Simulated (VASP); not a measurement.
# BAs in VASP: further runs, part 2 of 3

VASP 6.6.1.

## (3) Single point, PBE (volume scaled by 1.02)

INCAR

```
SYSTEM = BAs
  ALGO = Normal
  EDIFF = 1E-7
  ENCUT = 520
  GGA = PE
  ISIF = 2
  ISMEAR = -1
  LASPH = .True.
  LCHARG = .True.
  LELF = .True.
  LREAL = .False.
  LVHAR = .True.
  LWAVE = .False.
  NBANDS = 11
  NELM = 60
  PREC = Accurate
  SIGMA = 0.05
```

KPOINTS

```
k-points
0
Gamma
  10 10 10
  0 0 0
```

POSCAR

```
BAs
1.0
    0.0000000000      2.4043183418      2.4043183418
    2.4043183418      0.0000000000      2.4043183418
    2.4043183418      2.4043183418      0.0000000000
As B
1 1
Direct
    0.7500000000      0.7500000000      0.7500000000
    0.0000000000      0.0000000000      0.0000000000
```

Potentials or basis: VASP PAW PBE potentials, release 64 (As, B).

Run with:

```
$ cat potpaw_PBE.64/As/POTCAR potpaw_PBE.64/B/POTCAR > POTCAR
$ mpirun -np 1 vasp_std > vasp.out
```

OUTCAR:

```text
SYSTEM = BAs
   EDIFF = 1E-7
   ENCUT = 520
   GGA = PE
   ISIF = 2
   ISMEAR = -1
   LASPH = .True.
   LREAL = .False.
   NELM = 60
   PREC = Accurate

 ion  position               nearest neighbor table
   1  0.750  0.750  0.750-   2 2.08   2 2.08   2 2.08   2 2.08
   2  0.000  0.000  0.000-   1 2.08   1 2.08   1 2.08   1 2.08

  LATTYP: Found a face centered cubic cell.
 ALAT       =     4.8086366836

  Lattice vectors:

 A1 = (   0.0000000000,   2.4043183418,   2.4043183418)
 A2 = (   2.4043183418,   0.0000000000,   2.4043183418)
 A3 = (   2.4043183418,   2.4043183418,   0.0000000000)

Analysis of symmetry for initial positions (statically):
=====================================================================
 Subroutine PRICEL returns:
 Original cell was already a primitive cell.

 Routine SETGRP: Setting up the symmetry group for a
 face centered cubic supercell.

 Subroutine GETGRP returns: Found 24 space group operations
 (whereof 24 operations were pure point group operations)
 out of a pool of 48 trial point group operations.

The static configuration has the point symmetry T_d .

Analysis of symmetry for dynamics (positions and initial velocities):
=====================================================================
 Subroutine PRICEL returns:
 Original cell was already a primitive cell.

 Routine SETGRP: Setting up the symmetry group for a
 face centered cubic supercell.

 Subroutine GETGRP returns: Found 24 space group operations
 (whereof 24 operations were pure point group operations)
 out of a pool of 48 trial point group operations.

The dynamic configuration has the point symmetry T_d .

 Subroutine INISYM returns: Found 24 space group operations
 (whereof 24 operations are pure point group operations),
 and found     1 'primitive' translations

----------------------------------------------------------------------------------------

                                     Primitive cell

  volume of cell :      27.7975

  direct lattice vectors                    reciprocal lattice vectors
     0.000000000  2.404318342  2.404318342    -0.207959151  0.207959151  0.207959151
     2.404318342  0.000000000  2.404318342     0.207959151 -0.207959151  0.207959151
     2.404318342  2.404318342  0.000000000     0.207959151  0.207959151 -0.207959151

  length of vectors
     3.400219607  3.400219607  3.400219607     0.360195815  0.360195815  0.360195815

  position of ions in fractional coordinates (direct lattice)
     0.750000000  0.750000000  0.750000000
     0.000000000  0.000000000  0.000000000

  ion indices of the primitive-cell ions
   primitive index   ion index
                 1           1
                 2           2

----------------------------------------------------------------------------------------

 KPOINTS: k-points

Automatic generation of k-mesh.
 Grid dimensions read from file:
 generate k-points for:   10   10   10

 Generating k-lattice:

  Cartesian coordinates                     Fractional coordinates (reciprocal lattice)
    -0.020795915  0.020795915  0.020795915     0.100000000  0.000000000  0.000000000
     0.020795915 -0.020795915  0.020795915     0.000000000  0.100000000  0.000000000
     0.020795915  0.020795915 -0.020795915     0.000000000  0.000000000  0.100000000

  Length of vectors
     0.036019581  0.036019581  0.036019581

  Shift w.r.t. Gamma in fractional coordinates (k-lattice)
     0.000000000  0.000000000  0.000000000

 Subroutine IBZKPT returns following result:
 ===========================================

 Found     47 irreducible k-points:

 Following reciprocal coordinates:
            Coordinates               Weight
  0.000000  0.000000  0.000000      1.000000
  0.100000  0.000000  0.000000      8.000000
  0.200000  0.000000  0.000000      8.000000
  0.300000  0.000000  0.000000      8.000000
  0.400000  0.000000  0.000000      8.000000
  0.500000  0.000000  0.000000      4.000000
[... 16 lines left out ...]
  0.300000  0.300000  0.000000      6.000000
  0.400000  0.300000  0.000000     24.000000
 [... further k-points ...]
   k-points           NKPTS =     47   k-points in BZ     NKDIM =     47   number of bands    NBANDS=     11
   number of dos      NEDOS =    301   number of ions     NIONS =      2
   total plane-waves  NPLWV =  21952
   dimension x,y,z NGX =    28 NGY =   28 NGZ =   28
   dimension x,y,z NGXF=    56 NGYF=   56 NGZF=   56
   ions per type =               1   1
   NGX,Y,Z   is equivalent  to a cutoff of  13.69, 13.69, 13.69 a.u.
   NGXF,Y,Z  is equivalent  to a cutoff of  27.38, 27.38, 27.38 a.u.
 SYSTEM =  BAs
   PREC   = accura    normal or accurate (medium, high low for compatibility)
   ISTART =      0    job   : 0-new  1-cont  2-samecut
   ICHARG =      2    charge: 1-file 2-atom 10-const
   ISPIN  =      1    spin polarized calculation?
   LNONCOLLINEAR =      F non collinear calculations
   LSORBIT =      F    spin-orbit coupling
   LASPH  =      T    aspherical Exc in radial PAW
   ENCUT  =  520.0 eV  38.22 Ry    6.18 a.u.   6.32  6.32  6.32*2*pi/ulx,y,z
   NELM   =     60;   NELMIN=  2; NELMDL= -5     # of ELM steps
   EDIFF  = 0.1E-06   stopping-criterion for ELM
   LREAL  =      F    real-space projection
   EDIFFG = 0.1E-05   stopping-criterion for IOM
   NSW    =      0    number of steps for IOM
   IBRION =     -1    ionic relax: 0-MD 1-quasi-New 2-CG
   NFREE  =      0    steps in history (QN), initial steepest desc. (CG)
   ISIF   =      2    stress and relaxation
   ISYM   =      2    0-nonsym 1-usesym 2-fastsym
   POTIM  = 0.5000    time-step for ionic-motion
   TEBEG  =    0.0;   TEEND  =   0.0 temperature during run
   PSTRESS=    0.0 pullay stress
   NELECT =       8.0000    total number of electrons
   NUPDOWN=      -1.0000    fix difference up-down
   EMIN   =  10.00;   EMAX   =-10.00  energy-range for DOS
   EFERMI =   0.00;   METHOD = LEGACY
   ISMEAR =    -1;   SIGMA  =   0.05  broadening in eV -4-tet -1-fermi 0-gaus
   EFERMI_NEDOS =   21; number of points for ismear=-14 and -15
   IALGO  =     38    algorithm
   IMIX   =      4    mixing-type and parameters
     AMIX     =   0.40;   BMIX     =  1.00
     AMIX_MAG =   1.60;   BMIX_MAG =  1.00
  volume/ion in A,a.u.               =      13.90        93.79
  Fermi-wavevector in a.u.,A,eV,Ry     =   1.080860  2.042530 15.895126  1.168259
  Thomas-Fermi vector in A             =   2.216862
   LORBIT       =      0    0 simple, 1 ext, 2 COOP (PROOUT), +10 PAW based schemes
   GGA     = PE    functional components
   LHFCALC =     F    Hartree Fock is set to
   AEXX    =    0.0000 exact exchange contribution
   IVDW    =     0    specifies the selected vdW correction
   LEPSILON=     F    determine dielectric tensor
   LRPA    =     F    only Hartree local field effects (RPA)
 non-spin polarized calculation
  energy-cutoff  :      520.00
  volume of cell :       27.80
 maximum number of plane-waves:       763
 NGX is ok and might be reduce to    28
   NGX = 13   NGY = 13   NGZ = 13

 number of electron       8.0000000 magnetization

 Free energy of the ion-electron system (eV)
  ---------------------------------------------------
  ext. energy  EPLUGINS =         0.00000000
  ---------------------------------------------------
  free energy    TOTEN  =       -11.41338299 eV

  energy without entropy =      -11.41338291  energy(sigma->0) =      -11.41338295

 E-fermi :   6.4901     XC(G=0): -10.4987

 val. band max:        5.9094501861   @ k =   0.0000   0.0000   0.0000
 cond. band min:       7.1052394227   @ k =   0.4000   0.4000   0.0000
 fundamental gap:      1.1957892366
 Fermi energy:         6.4900680667

 k-point     1 :       0.0000    0.0000    0.0000
  band No.  band energies     occupation
      1      -9.3126      2.00000
      2       5.9095      1.99998
      3       5.9095      1.99998
      4       5.9095      1.99998
      5       9.1614      0.00000
      6       9.1614      0.00000
      7       9.1614      0.00000
      8      10.3457      0.00000
      9      15.3973      0.00000
     10      18.7804      0.00000
     11      18.7804      0.00000
[... 309 lines left out ...]
 k-point    24 :       0.4000    0.3000    0.0000
  band No.  band energies     occupation
      1      -6.7225      2.00000
      2      -0.4955      2.00000
      3       2.0148      2.00000
      4       2.4946      2.00000
      5       7.6159      0.00000
      6       9.2978      0.00000
      7      14.6050      0.00000
      8      14.8484      0.00000
      9      17.7908      0.00000
     10      21.4751      0.00000
     11      21.6526      0.00000

 [... further k-points ...]
[... 5 lines left out ...]
  --------------------------------------------------------------------------------------
  -------------------------------------------------------------------------------------
  Total        0.1132792      0.1132792      0.1132792     -0.0000000      0.0000000     -0.0000000
  in kB        6.5291232      6.5291232      6.5291232     -0.0000000      0.0000000     -0.0000000
  external PRESSURE =       6.5291232 kB  Pullay stress =       0.0000000 kB

 VOLUME and BASIS-vectors are now :
 -----------------------------------------------------------------------------
  energy-cutoff  :      520.00
  volume of cell :       27.80
      direct lattice vectors                 reciprocal lattice vectors
     0.000000000  2.404318342  2.404318342    -0.207959151  0.207959151  0.207959151
     2.404318342  0.000000000  2.404318342     0.207959151 -0.207959151  0.207959151
     2.404318342  2.404318342  0.000000000     0.207959151  0.207959151 -0.207959151

 POSITION                                       TOTAL-FORCE (eV/Angst)
 -----------------------------------------------------------------------------------
      3.60648      3.60648      3.60648         0.000000      0.000000      0.000000
      0.00000      0.00000      0.00000        -0.000000     -0.000000     -0.000000
 -----------------------------------------------------------------------------------
    total drift:                                0.000000      0.000000      0.000000

  FREE ENERGIE OF THE ION-ELECTRON SYSTEM (eV)
  ---------------------------------------------------
  free  energy   TOTEN  =       -11.4133829852 eV

  energy  without entropy=      -11.4133829123  energy(sigma->0) =      -11.41338295
```

OSZICAR:

```text
N       E                     dE             d eps       ncg     rms          rms(c)
DAV:   1     0.121579726730E+02    0.12158E+02   -0.37986E+03  1034   0.642E+02
DAV:   2    -0.112993988147E+02   -0.23457E+02   -0.22781E+02  1381   0.106E+02
DAV:   3    -0.120128239316E+02   -0.71343E+00   -0.71211E+00  1300   0.168E+01
DAV:   4    -0.120148952569E+02   -0.20713E-02   -0.20712E-02  1148   0.105E+00
DAV:   5    -0.120148986624E+02   -0.34055E-05   -0.34053E-05  1245   0.451E-02    0.479E+00
DAV:   6    -0.114742529062E+02    0.54065E+00   -0.15240E+00  1097   0.496E+00    0.233E+00
DAV:   7    -0.114194245581E+02    0.54828E-01   -0.17872E-01  1208   0.208E+00    0.968E-01
DAV:   8    -0.114129177264E+02    0.65068E-02   -0.19757E-02  1169   0.795E-01    0.962E-02
DAV:   9    -0.114132196479E+02   -0.30192E-03   -0.77370E-04  1181   0.159E-01    0.565E-02
DAV:  10    -0.114133766269E+02   -0.15698E-03   -0.19302E-04  1087   0.845E-02    0.119E-02
DAV:  11    -0.114133827155E+02   -0.60886E-05   -0.55725E-06  1272   0.158E-02    0.101E-02
DAV:  12    -0.114133829396E+02   -0.22417E-06   -0.27818E-06  1103   0.909E-03    0.351E-03
DAV:  13    -0.114133829852E+02   -0.45535E-07   -0.83755E-08  1024   0.188E-03
   1 F= -.11413383E+02 E0= -.11413383E+02  d E =-.728600E-07
```

Wall time 22 s (1 thread of AMD EPYC 7R43 (Zen 3), shared host); peak memory 0.12 GiB.

What came out:

```yaml
Free_energy: -11.4134 eV
Pressure: 0.7 GPa
Band_gap_on_the_k_mesh: 1.20 eV, indirect (least direct gap 3.25 eV)
```

Levels at points of the mesh, in eV from the valence-band top:
```csv
k point,band 1,band 2,band 3,band 4,band 5,band 6,band 7,band 8
"(0.00, 0.00, 0.00)",-15.22,0.00,0.00,0.00,3.25,3.25,3.25,4.44
"(0.50, 0.00, 0.00)",-12.42,-8.65,-1.79,-1.79,2.58,4.76,4.76,8.83
"(0.50, 0.50, 0.00)",-11.14,-8.42,-4.00,-4.00,1.45,1.46,11.18,11.18
```

 A k mesh can miss the band edges.

(Continued in part 3 of 3.)
